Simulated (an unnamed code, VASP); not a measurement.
# One calculation of MoOs, two programs

```
Mo Os
1.0
     2.78176    0.00000    0.00000
    -1.39088    2.40907    0.00000
     0.00000    0.00000    4.50706
Mo Os
1 1
Direct
  0.70414 0.36114 0.47480
  0.37117 0.69434 0.97493
```

Alike in both runs: task single point; functional LDA; k mesh 9 × 9 × 5; no spin polarisation.

|  | VASP | unnamed code |
| --- | --- | --- |
| version | VASP 6.6.1 | unnamed code |
| potentials or method | VASP PAW LDA potentials, release 64 (Mo_sv, Os), cutoff 520 eV | plane waves, PAW |
| occupations | methfessel-paxton of order 1, width 0.05 eV | cold, width 0.05 eV |
| valence electrons in the cell | 22 | 30 |

```csv
,VASP,unnamed code,unnamed code less VASP
rms of the force components (eV/Å),0.004,0.004,0.0000
```

LDA's correlation is that of Perdew and Zunger in VASP and of Perdew and Wang (1992) in the unnamed code. Atom by atom the forces differ by 0.000 eV/Å (rms over components). VASP's potentials hold 22 valence electrons a cell and the unnamed code's 30, so a difference there can come from the potentials and not from the codes. The unnamed code's warnings: force scf threshold loose.

Neither program's run includes spin-orbit coupling.
